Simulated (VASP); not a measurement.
A run of VASP 6.6.1 is set up as follows.

File INCAR:

```
SYSTEM = Ge
ALGO = Normal ; EDIFF = 1E-6
ENCUT = 500 ; GGA = PS
GGA_COMPAT = .FALSE. ; ISIF = 2
ISMEAR = 0 ; LASPH = .TRUE.
LCHARG = .FALSE. ; LREAL = .FALSE.
LWAVE = .FALSE. ; NBANDS = 21
NELM = 120 ; PREC = Accurate
SIGMA = 0.1
```

File KPOINTS:

```
k-points
0
G
  12 12 12
  0 0 0
```

The input POSCAR:

```
Ge
1.0
    0.0000000000      2.8378824618      2.8378824618
    2.8378824618      0.0000000000      2.8378824618
    2.8378824618      2.8378824618      0.0000000000
Ge
2
Direct
    0.0000000000      0.0000000000      0.0000000000
    0.2500000000      0.2500000000      0.2500000000
```

Potentials or basis: VASP PAW PBE potentials, release 64 (Ge_d).

Launch:

```bash
$ cat potpaw_PBE.64/Ge_d/POTCAR > POTCAR
$ mpirun -np 1 vasp_std > vasp.out
```

Question: What does it give for the band gap on the k mesh?

Answer: Zero (filled and empty bands touch).

Question: What does it give for the pressure?

Answer: -0.5 GPa.

Caveat: semilocal functionals underestimate gaps, and a narrow one can read as zero; the PAW data sets were made with another functional, which shifts forces and pressure a little.

Time and hardware: the PBEsol single point behind this (2 atoms in its input) needed 54 s (wall time) on one MPI rank of Intel Xeon 8481C. The host was shared, so the time is rough.
